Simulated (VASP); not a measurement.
A run of VASP 6.6.1 is set up as follows.

INCAR

```
SYSTEM = Co
PREC = Accurate ; ENCUT = 520
EDIFF = 1E-6 ; ISMEAR = -1
SIGMA = 0.1 ; LREAL = .FALSE.
LASPH = .TRUE. ; NELM = 100
ALGO = Normal ; ISIF = 2
LWAVE = .FALSE. ; LCHARG = .FALSE.
GGA = PE ; NBANDS = 10
```

Contents of KPOINTS:

```
Automatic mesh
0
G
  15 15 15
  0 0 0
```

The input POSCAR:

```
Co
1.0
    2.2848713188      0.0000000000      0.0000000000
    0.0000000000      2.2848713188      0.0000000000
    0.0000000000      0.0000000000      2.2848713188
Co
1
Direct
    0.0000000000      0.0000000000      0.0000000000
```

Potentials or basis: VASP PAW PBE potentials, release 64 (Co).

Run with:

```sh
$ cat potpaw_PBE.64/Co/POTCAR > POTCAR
$ mpirun -np 1 vasp_std > vasp.out
```

Predict the pressure.

-0.7 GPa.

Caveat: the run has no spin polarisation. Spin polarisation is off, so any magnetic state and its effect on volume and gap are missing.

Time and hardware: the PBE single point behind this took 18 s (wall time) on one MPI rank of Intel Xeon 8259CL. The host was shared, so the time is rough.
